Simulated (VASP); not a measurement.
Write the native input for VASP 6.6.1 that does the following.

* Task: single point
* Functional: PBEsol
* Potentials or basis: VASP PAW PBE potentials, release 64 (Br, Se, Cs_sv)
* Cutoff: 500 eV
* k mesh: 4 × 4 × 4
* Occupations: gaussian, width 0.05 eV
* Spin: no spin polarisation
* Dipole correction: no
* Further INCAR settings: ALGO = Normal; EDIFF = 1e-06; NBANDS = 28

The structure of Cs3SeBr lies in POSCAR:

```
Cs3SeBr
1.0
    6.7539410231      0.0000000000      0.0000000000
    0.0000000000      6.7539410231      0.0000000000
    0.0000000000      0.0000000000      6.7539410231
Br Se Cs
1 1 3
Direct
    0.0000000000      0.0000000000      0.0000000000
    0.5000000000      0.5000000000      0.5000000000
    0.5000000000      0.5000000000      0.0000000000
    0.5000000000      0.0000000000      0.5000000000
    0.0000000000      0.5000000000      0.5000000000
```

The input as run:

INCAR

```
SYSTEM = Cs3SeBr
PREC = Accurate ; ENCUT = 500
EDIFF = 1E-6 ; ISMEAR = 0
SIGMA = 0.05 ; LREAL = .False.
LASPH = .True. ; NELM = 120
ALGO = Normal ; ISIF = 2
LWAVE = .False. ; LCHARG = .True.
GGA = PS ; LELF = .True.
LVHAR = .True. ; NBANDS = 28
GGA_COMPAT = .False.
```

KPOINTS

```
Automatic mesh
0
Gamma
  4 4 4
  0 0 0
```

Potentials or basis: VASP PAW PBE potentials, release 64 (Br, Se, Cs_sv).

Run with:

```sh
$ cat potpaw_PBE.64/Br/POTCAR potpaw_PBE.64/Se/POTCAR potpaw_PBE.64/Cs_sv/POTCAR > POTCAR
$ mpirun -np 1 vasp_std > vasp.out
```

It gave:

```
Pressure               : 0.0 GPa
Band gap on the k mesh : 1.10 eV
```

Caveat: the PAW data sets were made with another functional, which shifts forces and pressure a little; spin-orbit coupling is left out, which moves the levels of the heavy elements.

It took 110 s on 1 thread of Intel Xeon 8481C, with other jobs on the host, peak memory 0.36 GiB.
